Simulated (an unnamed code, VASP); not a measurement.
Au: VASP beside the unnamed code

```
Au
1.0
     2.74841    0.00000    0.00000
     0.00000    2.74841    0.00000
     0.00000    0.00000    2.74841
Au
1
Direct
  0.50000 0.50000 0.50000
```

Alike in both runs: task relaxation of cell and atoms; functional RPBE; dispersion D3(BJ); k mesh 10 × 10 × 10; occupations fermi-dirac, width 0.05 eV; no spin polarisation.

|  | VASP | unnamed code |
| --- | --- | --- |
| version | VASP 6.6.1 | unnamed code |
| potentials or method | VASP PAW PBE potentials, release 64 (Au) | unnamed-code PAW |
| plane-wave cutoff (eV) | 600 | 420 |
| valence electrons in the cell | 11 | 19 |

VASP gave:

| Quantity | Value |
| --- | --- |
| gap on the k mesh at the Fermi level, each at its own relaxed structure (eV) | none |
| relaxed volume (Å³/atom) | 17.23 |
| relaxed cell length with the largest relative difference (Å) | 2.583 |

Question: Which values does the unnamed code return?

Answer: gap on the k mesh at the Fermi level, each at its own relaxed structure (eV): none; relaxed volume (Å³/atom): 17.26; relaxed cell length with the largest relative difference (Å): 2.584.

VASP's potentials were made for PBE, not for RPBE. A gap of «none» marks a metal or a gap that the smearing closes. VASP's potentials hold 11 valence electrons a cell and the unnamed code's 19, so a difference there can come from the potentials and not from the codes.

Spin-orbit coupling is off throughout. Noted on VASP's run: the volume moved by over 15 %. Noted on the unnamed code's run: the volume moved by over 15 %; the plane-wave basis is chosen anew once the cell has moved, so the energies of steps on either side of that aren't comparable.

Cost of the runs:

|  | VASP | unnamed code |
| --- | --- | --- |
| wall time | not given | 2.2 s |
| run on | 1 core | 2 threads |
| processor | Intel Xeon 8259CL | Intel Xeon 6975P-C (Granite Rapids) |
| launch command | `mpirun -np 1 vasp_std > vasp.out` | `dft run input.yaml --threads 2 --pin off --max-ram 5632MiB --backend cpu --events-out ev --progress --plain --runs-dir out` |

Each time is that of a single run on a shared host, so it is rough. The unnamed code's time covers its whole relaxation, of 6 steps. The unnamed code was a development build.
